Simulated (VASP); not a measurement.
The system is Pr3Hf.

```
CELL_PARAMETERS angstrom
5.02952 0.00000 0.00000
0.00000 5.02952 0.00000
0.00000 0.00000 5.02952
ATOMIC_POSITIONS crystal
Hf 0.00000 0.00000 0.00000
Pr 0.50000 0.50000 0.00000
Pr 0.00000 0.50000 0.50000
Pr 0.50000 0.00000 0.50000
```

Base run:

```yaml
Program: VASP 6.6.1
Functional: PBE
Potentials_or_basis: VASP PAW PBE potentials, release 64 (Hf_pv, Pr)
Cutoff: 600 eV
k_mesh: 4 × 4 × 4
Occupations: fermi-dirac, width 0.05 eV
Spin: collinear spin, ferromagnetic start
Starting_moments: "[0.0, 2.0, 2.0, 2.0] μB"
```

Its results: pressure -2.9 GPa; net moment 7.07 μB per cell; site moments Hf -0.08; Pr +2.06 μB.

Q: The run is repeated on the same cell with these changes: k mesh from 4 × 4 × 4 to 5 × 5 × 5. What comes out?

A: Pressure -2.9 GPa; net moment 7.24 μB per cell; site moments Hf -0.07; Pr +2.07 μB.

Caveats: the magnetic or orbital state may not be the lowest.

Time and hardware: of two timed runs behind this (PBE single point; inputs of 4 atoms), the shorter took 8.4 min of wall time and the longer 10 min, on one MPI rank of Intel Xeon (Emerald Rapids) or Intel Xeon 8481C. The hosts were shared with other jobs.
